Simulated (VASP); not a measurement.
Here is a VASP 6.6.1 calculation.

Contents of INCAR:

```
PREC = Accurate ; ENCUT = 520
EDIFF = 1E-7 ; ISMEAR = 0
SIGMA = 0.15 ; LREAL = False
LASPH = True ; NELM = 60
ALGO = Fast ; ISIF = 2
LWAVE = False ; LCHARG = True
GGA = PE ; LELF = True
LVHAR = True ; NBANDS = 21
```

The input KPOINTS:

```
regular mesh
0
Gamma
  22 22 22
```

Contents of POSCAR:

```
Sn
1.0
   -3.1125320664      3.1125320664      1.5355296170
    3.1125320664     -3.1125320664      1.5355296170
    3.1125320664      3.1125320664     -1.5355296170
Sn
2
Direct
    0.7500000000      0.2500000000      0.5000000000
    0.0000000000      0.0000000000      0.0000000000
```

Potentials or basis: VASP PAW PBE potentials, release 64 (Sn_d).

Run with:

```sh
$ cat potpaw_PBE.64/Sn_d/POTCAR > POTCAR
$ mpirun -np 1 vasp_std > vasp.out
```

Estimate the band gap on the k mesh.

zero (bands 14 and 15 overlap by 3.26 eV).

Estimate the pressure.

-1.5 GPa.

Stress tensor (GPa, compression positive):
```
-3.29  0.00  0.00
 0.00 -3.29  0.00
 0.00  0.00  2.12
```

Caveat: the cell differs from its parent crystal (strain +0.050 along x and y, -0.050 along z); the stress differs along the axes, from -3 to 2 GPa; spin-orbit coupling is left out, which moves the levels of the heavy elements.

Cost: the PBE single point behind this (2 atoms in its input) took 19 min of wall time on one MPI rank of Intel Xeon Platinum 8559C (Emerald Rapids). The host was shared with other jobs, which can slow a run.
